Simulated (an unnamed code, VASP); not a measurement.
# InSb: VASP beside the unnamed code

File INCAR:

```
SYSTEM = InSb
  PREC = Accurate
  ENCUT = 520
  EDIFF = 1E-6
  ISMEAR = 0
  SIGMA = 0.15
  LREAL = .False.
  LASPH = .True.
  NELM = 80
  ALGO = Normal
  ISIF = 2
  LWAVE = .False.
  LCHARG = .True.
  GGA = PE
  LELF = .True.
  LVHAR = .True.
  NBANDS = 16
```

KPOINTS

```
regular mesh
0
Gamma
  20 10 20
  0 0 0
```

File POSCAR:

```
InSb
1.0
    2.9364731795      0.0000000000      0.0000000000
    0.0000000000      5.9221348778      0.0000000000
    0.0000000000      0.0000000000      3.0907488640
In Sb
1 1
Direct
    0.0000000000      0.0000000000      0.1245711321
    0.0000000000      0.5000000000      0.1254288679
```

Input for the unnamed code:

```yaml
crystal:
  lattice:
    - [2.9364731795, 0.0, 0.0]
    - [0.0, 5.9221348778, 0.0]
    - [0.0, 0.0, 3.090748864]
  atoms:
    - { symbol: In, position: [0.0, 0.0, 0.1245711321] }
    - { symbol: Sb, position: [0.0, 0.5, 0.1254288679] }
basis:
  ecutwfc: 420
kpoints:
  mp_grid: { grid: [20, 10, 20] }
hamiltonian:
  xc: pbe
scf:
  occupations: { method: gaussian, width: 0.15 }
output:
  forces: true
  stress: true
  eigenvalues: true
```

Change from the starting cell: strain -0.050 along x and y, +0.000 along z, atoms carried along.

Alike in both runs: task single point; functional PBE; k mesh 20 × 10 × 20; occupations gaussian, width 0.15 eV; no spin polarisation.

```csv
,VASP,unnamed code
version,VASP 6.6.1,unnamed code
potentials or method,"VASP PAW PBE potentials, release 64 (In_d, Sb), cutoff 520 eV","scalar-relativistic, plane waves, PAW"
valence electrons in the cell,18,28
```

|  | VASP | unnamed code | unnamed code less VASP |
| --- | --- | --- | --- |
| gap on the k mesh at the Fermi level (eV) | none | none | - |
| pressure (GPa) | 5.8 | 5.8 | 0.00 |
| traceless stress, the component that is largest in VASP (GPa) | -3.65 | -3.64 | +0.004 |

A gap of «none» marks a metal or a gap that the smearing closes. The functional is the same, so the differences come from potentials, cutoffs and numerics. VASP's potentials hold 18 valence electrons a cell and the unnamed code's 28, so a difference there can come from the potentials and not from the codes.

Spin-orbit coupling is off throughout.

Run times:

|  | VASP | unnamed code |
| --- | --- | --- |
| wall time | not given | 56 s |
| run on | 1 core | 2 threads |
| processor | AMD EPYC 9R45 (Zen 5) | Intel Xeon at 2.7 GHz |
| launch command | `mpirun -np 1 vasp_std > vasp.out` | `dft run input.yaml --threads 2 --pin off --max-ram 5120MiB --backend cpu --events-out ev --progress --plain --runs-dir out` |

Each run was timed once on a host shared with other jobs, which can slow it. A run may also have computed things that aren't shown. The unnamed code was a development build. These times show the scale of the cost.
